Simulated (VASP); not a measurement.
Wanted: the native input for a VASP 6.6.1 run.

```
Task                   : relaxation of cell and atoms
Functional             : PBE
Potentials or basis    : VASP PAW PBE potentials, release 64 (Al, N)
Cutoff                 : 600 eV
k mesh                 : 10 × 10 × 10
Occupations            : gaussian, width 0.02 eV
Spin                   : no spin polarisation
Dipole correction      : no
Further INCAR settings : ALGO = Normal; EDIFF = 1e-06; IBRION = 2; EDIFFG = -0.01; NSW = 100; ISIF = 3
```

The structure of AlN lies in POSCAR:

```
AlN
1.0
    0.0000000000      2.0353084015      2.0353084015
    2.0353084015      0.0000000000      2.0353084015
    2.0353084015      2.0353084015      0.0000000000
Al N
1 1
Direct
    0.0000000000      0.0000000000      0.0000000000
    0.5000000000      0.5000000000      0.5000000000
```

The cell was generated, and may not be a known phase.

One way to write it, as run:

INCAR

```
SYSTEM = AlN
PREC     = Accurate       ! precision mode
ENCUT    = 600            ! plane-wave cutoff, eV
EDIFF    = 1E-6           ! SCF threshold, eV
ISMEAR   = 0              ! smearing method
SIGMA    = 0.02           ! smearing width, eV
LREAL    = .FALSE.        ! projectors in reciprocal space
LASPH    = .TRUE.         ! aspherical terms in the spheres
NELM     = 80             ! most SCF steps
ALGO     = Normal         ! electronic algorithm
ISIF     = 3              ! what is computed and relaxed
LWAVE    = .FALSE.        ! write WAVECAR
LCHARG   = .FALSE.        ! write CHGCAR
GGA      = PE             ! functional
IBRION   = 2              ! ionic algorithm
NSW      = 100            ! ionic steps
EDIFFG   = -0.01          ! ionic threshold
```

KPOINTS

```
Automatic mesh
0
G
  10 10 10
  0 0 0
```

Potentials or basis: VASP PAW PBE potentials, release 64 (Al, N).

Launch:

```bash
$ cat potpaw_PBE.64/Al/POTCAR potpaw_PBE.64/N/POTCAR > POTCAR
$ mpirun -np 1 vasp_std > vasp.out
```

Results of the run:

- Relaxed volume: 8.42 Å³/atom
- Relaxed cell: a = 2.877 Å, b = 2.877 Å, c = 2.877 Å, α = 60.00°, β = 60.00°, γ = 60.00°
- Space group after relaxing (to 0.1 Å): Fm-3m (No. 225)
- Energy gained by relaxing: 0.0 meV/atom
- Ionic steps: 3
- Pressure after relaxing: 0.0 GPa
- Band gap on the k mesh: 4.43 eV (least direct gap 5.41 eV)

Run time: 12 s on 1 thread of Intel(R) Xeon(R) Platinum 8488C (Sapphire Rapids), with other jobs on the host, peak memory 0.13 GiB.
